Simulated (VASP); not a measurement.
# Mg2ZnTeS2 (Cmmm) in VASP: relaxation of cell and atoms with PBE

Aim: the relaxation of cell and atoms of Mg2ZnTeS2 with PBE.

Program: VASP 6.6.1. These are calculated values, not measurements. Logs are shortened: lines on timing, memory, paths and dates and some standing lists are left out, and cuts for length are marked.

### 1 The cell of the first run

The structure is orthorhombic, space group Cmmm (No. 65). Conventional cell: a = 6.297 Å, b = 10.902 Å, c = 3.572 Å, α = 90.00°, β = 90.00°, γ = 90.00°. Within 3.4 Å of Mg (site symmetry m2m) lie 4 S at 2.55 Å and 2 Zn at 2.55 Å. Within 3.4 Å of Zn (site symmetry mmm) lie 4 Mg at 2.55 Å and 4 S at 3.15 Å. Within 4.7 Å of Te (site symmetry mmm) lie 2 Te at 3.57 Å and 8 S at 3.62 Å and 4 Zn at 3.62 Å and 6 Mg at 3.63 to 3.64 Å. Within 3.4 Å of S (site symmetry 2/m) lie 4 Mg at 2.55 Å and 2 Zn at 3.15 Å and 2 S at 3.15 Å.

The cell was generated, and may not be a known phase.

### 2 Relaxation of cell and atoms, PBE

File INCAR:

```
PREC     = Accurate       # precision mode
ENCUT    = 600            # plane-wave cutoff, eV
EDIFF    = 1E-7           # SCF threshold, eV
ISMEAR   = 0              # smearing method
SIGMA    = 0.15           # smearing width, eV
LREAL    = False          # projectors in reciprocal space
LASPH    = True           # aspherical terms in the spheres
NELM     = 120            # most SCF steps
ALGO     = Normal         # electronic algorithm
ISIF     = 3              # what is computed and relaxed
LWAVE    = False          # write WAVECAR
LCHARG   = False          # write CHGCAR
GGA      = PE             # functional
IBRION   = 2              # ionic algorithm
NSW      = 36             # ionic steps
EDIFFG   = -0.08          # ionic threshold
GGA_COMPAT= False        
NELMIN   = 4
```

File KPOINTS:

```
regular mesh
0
Gamma
  2 2 3
```

File POSCAR:

```
Mg2ZnTeS2
1.0
    3.1482942600     -5.4509432800      0.0000000000
    3.1482942600      5.4509432800      0.0000000000
    0.0000000000      0.0000000000      3.5718816300
Mg Zn Te S
2 1 1 2
Direct
    0.1669560000      0.8330440000      0.0000000000
    0.8330440000      0.1669560000      0.0000000000
    0.0000000000      0.0000000000      0.5000000000
    0.5000000000      0.5000000000      0.0000000000
    0.0000000000      0.5000000000      0.5000000000
    0.5000000000      0.0000000000      0.5000000000
```

Potentials or basis: VASP PAW PBE potentials, release 64 (Mg, Zn, Te, S).

Started as:

```
$ cat potpaw_PBE.64/Mg/POTCAR potpaw_PBE.64/Zn/POTCAR potpaw_PBE.64/Te/POTCAR potpaw_PBE.64/S/POTCAR > POTCAR
$ mpirun -np 1 vasp_std > vasp.out
```

OUTCAR:

```text
PREC = Accurate
   ENCUT = 600
   EDIFF = 1E-7
   ISMEAR = 0
   LREAL = False
   LASPH = True
   NELM = 120
   ISIF = 3
   GGA = PE
   IBRION = 2
   NSW = 36
   EDIFFG = -0.08
   NELMIN = 4

 ion  position               nearest neighbor table
   1  0.167  0.833  0.000-   5 2.55   6 2.55   5 2.55   6 2.55   3 2.55   3 2.55   4 3.63   2 3.63
                             2 3.63   4 3.64   4 3.64   2 3.64
   2  0.833  0.167  0.000-   5 2.55   6 2.55   5 2.55   6 2.55   3 2.55   3 2.55   4 3.63   1 3.63
                             1 3.63   4 3.64   4 3.64   1 3.64
   3  0.000  0.000  0.500-   1 2.55   2 2.55   1 2.55   2 2.55
   4  0.500  0.500  0.000-   1 3.63   2 3.63   1 3.64   2 3.64   1 3.64   2 3.64
   5  0.000  0.500  0.500-   1 2.55   2 2.55   1 2.55   2 2.55
   6  0.500  0.000  0.500-   1 2.55   2 2.55   1 2.55   2 2.55

  LATTYP: Found a base centered orthorhombic cell.
 ALAT       =     6.2965885200
 B/A-ratio  =     1.7313957432
 C/A-ratio  =     0.5672725189

  Lattice vectors:

 A1 = (   3.1482942600,  -5.4509432800,   0.0000000000)
 A2 = (   3.1482942600,   5.4509432800,   0.0000000000)
 A3 = (   0.0000000000,   0.0000000000,   3.5718816300)

Analysis of symmetry for initial positions (statically):
=====================================================================
 Subroutine PRICEL returns:
 Original cell was already a primitive cell.

 Routine SETGRP: Setting up the symmetry group for a
 base centered orthorhombic supercell.

 Subroutine GETGRP returns: Found  8 space group operations
 (whereof  8 operations were pure point group operations)
 out of a pool of  8 trial point group operations.

The static configuration has the point symmetry D_2h.

Analysis of symmetry for dynamics (positions and initial velocities):
=====================================================================
 Subroutine PRICEL returns:
 Original cell was already a primitive cell.

 Routine SETGRP: Setting up the symmetry group for a
 base centered orthorhombic supercell.

 Subroutine GETGRP returns: Found  8 space group operations
 (whereof  8 operations were pure point group operations)
 out of a pool of  8 trial point group operations.

The dynamic configuration has the point symmetry D_2h.

 Subroutine INISYM returns: Found  8 space group operations
 (whereof  8 operations are pure point group operations),
 and found     1 'primitive' translations

----------------------------------------------------------------------------------------

                                     Primitive cell

  volume of cell :     122.5954

  direct lattice vectors                    reciprocal lattice vectors
     3.148294260 -5.450943280  0.000000000     0.158816158 -0.091727243  0.000000000
     3.148294260  5.450943280  0.000000000     0.158816158  0.091727243  0.000000000
[... 83 lines left out ...]
   TEBEG  =    0.0;   TEEND  =   0.0 temperature during run
   PSTRESS=    0.0 pullay stress
   NELECT =      34.0000    total number of electrons
   NUPDOWN=      -1.0000    fix difference up-down
   EMIN   =  10.00;   EMAX   =-10.00  energy-range for DOS
   EFERMI =   0.00;   METHOD = LEGACY
   ISMEAR =     0;   SIGMA  =   0.15  broadening in eV -4-tet -1-fermi 0-gaus
   EFERMI_NEDOS =   21; number of points for ismear=-14 and -15
   IALGO  =     38    algorithm
   IMIX   =      4    mixing-type and parameters
     AMIX     =   0.40;   BMIX     =  1.00
     AMIX_MAG =   1.60;   BMIX_MAG =  1.00
  volume/ion in A,a.u.               =      20.43       137.89
  Fermi-wavevector in a.u.,A,eV,Ry     =   1.067603  2.017477 15.507597  1.139776
  Thomas-Fermi vector in A             =   2.203225
   LORBIT       =      0    0 simple, 1 ext, 2 COOP (PROOUT), +10 PAW based schemes
   GGA     = PE    functional components
   LHFCALC =     F    Hartree Fock is set to
   AEXX    =    0.0000 exact exchange contribution
   IVDW    =     0    specifies the selected vdW correction
   LEPSILON=     F    determine dielectric tensor
   LRPA    =     F    only Hartree local field effects (RPA)
 conjugate gradient relaxation of ions
 non-spin polarized calculation
 Gauss-broadening in eV      SIGMA  =   0.15
  energy-cutoff  :      600.00
  volume of cell :      122.60
 maximum number of plane-waves:      4130
   NGX = 25   NGY = 25   NGZ = 15

--------------------------------------- Ionic step        1  -------------------------------------------

 number of electron      34.0000001 magnetization

 Free energy of the ion-electron system (eV)
  ---------------------------------------------------
  ext. energy  EPLUGINS =         0.00000000
  ---------------------------------------------------
  free energy    TOTEN  =       -16.51321519 eV

  energy without entropy =      -16.45507974  energy(sigma->0) =      -16.48414746

------------------------ aborting loop because EDIFF is reached ----------------------------------------

  FORCE on cell =-STRESS in cart. coord.  units (eV):
  Direction    XX          YY          ZZ          XY          YZ          ZX
  --------------------------------------------------------------------------------------
  -------------------------------------------------------------------------------------
  Total       -0.7744790      5.4724360      2.4197638      0.0000000      0.0000000      0.0000000
  in kB      -10.1215312     71.5183092     31.6234694      0.0000000      0.0000000      0.0000000
  external PRESSURE =      31.0067492 kB  Pullay stress =       0.0000000 kB
[... 101 lines left out ...]
  FREE ENERGIE OF THE ION-ELECTRON SYSTEM (eV)
  ---------------------------------------------------
  free  energy   TOTEN  =       -17.2571122120 eV

  energy  without entropy=      -17.1944595466  energy(sigma->0) =      -17.22578588

[... ionic steps 4 to 16 ...]

--------------------------------------- Ionic step       17  -------------------------------------------

 number of electron      34.0000020 magnetization

------------------------ aborting loop because EDIFF is reached ----------------------------------------
[... 75 lines left out ...]
--------------------------------------- Ionic step       19  -------------------------------------------

 number of electron      33.9999998 magnetization

 Free energy of the ion-electron system (eV)
  ---------------------------------------------------
  ext. energy  EPLUGINS =         0.00000000
  ---------------------------------------------------
  free energy    TOTEN  =       -18.44937486 eV

  energy without entropy =      -18.44881791  energy(sigma->0) =      -18.44909638

 E-fermi :   3.7449     XC(G=0):  -9.2686

 val. band max:        3.4236530191   @ k =   0.5000   0.0000   0.3333
 cond. band min:       4.0432941878   @ k =   0.5000   0.0000   0.0000
 fundamental gap:      0.6196411687
 Fermi energy:         3.7449257458

 k-point     1 :       0.0000    0.0000    0.0000
  band No.  band energies     occupation
      1     -10.2198      2.00000
      2      -7.3640      2.00000
      3      -7.2929      2.00000
      4      -2.9610      2.00000
      5      -2.9181      2.00000
      6      -2.8965      2.00000
[... 166 lines left out ...]
  FREE ENERGIE OF THE ION-ELECTRON SYSTEM (eV)
  ---------------------------------------------------
  free  energy   TOTEN  =       -18.4493748556 eV

  energy  without entropy=      -18.4488179054  energy(sigma->0) =      -18.44909638

 reached required accuracy - stopping structural energy minimisation
```

OSZICAR:

```text
N       E                     dE             d eps       ncg     rms          rms(c)
DAV:   1     0.210627260336E+03    0.21063E+03   -0.15529E+04   252   0.169E+03
DAV:   2     0.716173434425E+01   -0.20347E+03   -0.19562E+03   275   0.317E+02
DAV:   3    -0.172015264214E+02   -0.24363E+02   -0.23011E+02   302   0.999E+01
[... 218 lines left out ...]
DAV:   5    -0.184493723126E+02    0.78016E-05   -0.15457E-04   272   0.752E-02    0.435E-02
DAV:   6    -0.184493737378E+02   -0.14252E-05   -0.11706E-05   296   0.258E-02    0.102E-02
DAV:   7    -0.184493746477E+02   -0.90994E-06   -0.19011E-06   267   0.103E-02    0.278E-03
DAV:   8    -0.184493748119E+02   -0.16414E-06   -0.24694E-07   234   0.339E-03    0.153E-03
DAV:   9    -0.184493748556E+02   -0.43739E-07   -0.40381E-08   141   0.137E-03
  19 F= -.18449375E+02 E0= -.18449096E+02  d E =-.146355E-01
```

CONTCAR:

```text
Mg2ZnTeS2
   1.00000000000000
     2.6440853796038617   -7.0426560400484801    0.0000000000000000
     2.6440853796038617    7.0426560400484801    0.0000000000000000
     0.0000000000000000    0.0000000000000000    3.6022748371525761
  Mg              Zn              Te              S
     2     1     1     2
Direct
     0.1692069342259370    0.8307930657740630    1.0000000000000000
     0.8307930657740630    0.1692069342259370    0.0000000000000000
     0.0000000000000000    0.0000000000000000    0.5000000000000000
     0.5000000000000000    0.5000000000000000    0.0000000000000000
     0.0000000000000000    0.5000000000000000    0.5000000000000000
     0.5000000000000000    0.0000000000000000    0.5000000000000000

  0.00000000E+00  0.00000000E+00  0.00000000E+00
  0.00000000E+00  0.00000000E+00  0.00000000E+00
  0.00000000E+00  0.00000000E+00  0.00000000E+00
  0.00000000E+00  0.00000000E+00  0.00000000E+00
  0.00000000E+00  0.00000000E+00  0.00000000E+00
  0.00000000E+00  0.00000000E+00  0.00000000E+00
```

Run time: 6.9 min. Hardware: 1 thread of Intel Xeon (Emerald Rapids), shared host; peak memory 0.29 GiB.

What came out:

- Free energy: -18.4494 eV
- Relaxed volume: 22.36 Å³/atom
- Relaxed cell: a = 7.523 Å, b = 7.523 Å, c = 3.602 Å, α = 90.00°, β = 90.00°, γ = 138.84°
- Space group after relaxing (to 0.1 Å): Cmmm (No. 65)
- Energy gained by relaxing: 322.7 meV/atom
- Ionic steps: 19
- Pressure after relaxing: -0.1 GPa
- Largest force after relaxing: 0.009 eV/Å
- Band gap on the k mesh: zero (bands 17 and 18 overlap by 1.20 eV)

Forces in eV/Å, atoms in the order of the input:
```
Mg   0.000  0.009  0.000
Mg   0.000 -0.009  0.000
Zn   0.000  0.000  0.000
Te   0.000  0.000  0.000
S    0.000  0.000  0.000
S    0.000  0.000  0.000
```

Step by step:
```csv
step,energy change (eV),largest force (eV/Å),pressure (GPa),volume (Å³)
1,0.0000,1.7247,3.10,122.60
2,-0.4404,1.0218,0.16,129.67
3,-0.7439,0.3657,-2.80,142.45
4,-0.7766,0.2250,-3.45,147.04
5,-1.1157,0.5957,-0.61,141.49
6,-1.1287,0.7812,0.17,140.33
7,-1.2477,1.0773,0.13,140.20
8,-1.5030,1.3137,0.95,139.20
9,-1.5719,1.1955,0.59,139.89
10,-1.7155,0.7450,-0.49,141.90
11,-1.6067,0.3660,-2.29,145.73
12,-1.7488,0.4020,-1.12,143.04
13,-1.8408,0.2731,-1.12,141.73
14,-1.8987,0.0594,-0.99,139.66
15,-1.8989,0.0435,-0.98,139.52
16,-1.9131,0.0833,-0.42,137.47
17,-1.9215,0.1362,0.40,134.72
18,-1.9316,0.0798,0.17,134.48
19,-1.9362,0.0087,-0.09,134.16
```

Final structure:
```
Mg Zn Te S
1.0
     2.64409   -7.04266    0.00000
     2.64409    7.04266    0.00000
     0.00000    0.00000    3.60227
Mg Zn Te S
2 1 1 2
Direct
  0.16921 0.83079 0.00000
  0.83079 0.16921 0.00000
  0.00000 0.00000 0.50000
  0.50000 0.50000 0.00000
  0.00000 0.50000 0.50000
  0.50000 0.00000 0.50000
```

Levels at points of the mesh, in eV from the Fermi level:
| k point | band 13 | band 14 | band 15 | band 16 | band 17 | band 18 | band 19 | band 20 |
| --- | --- | --- | --- | --- | --- | --- | --- | --- |
| (0.00, 0.00, 0.00) | -2.68 | -1.16 | -0.93 | -0.65 | 0.88 | 1.96 | 2.43 | 3.01 |
| (0.50, 0.00, 0.00) | -1.85 | -1.85 | -1.84 | -0.90 | 0.30 | 1.18 | 1.86 | 3.96 |
| (0.50, 0.50, 0.00) | -2.67 | -2.44 | -1.75 | -0.65 | 0.65 | 0.83 | 3.00 | 3.09 |

Caveat: the k points lie up to 0.63 Å⁻¹ apart in the final cell, too coarse for converged energies and pressures of a metal; a cell axis changed by over 15 % at a fixed basis, so the end point is rough; spin-orbit coupling is left out, which moves the levels of the heavy elements.

The gap in the log of VASP goes by the Fermi energy; the results here count the filled bands.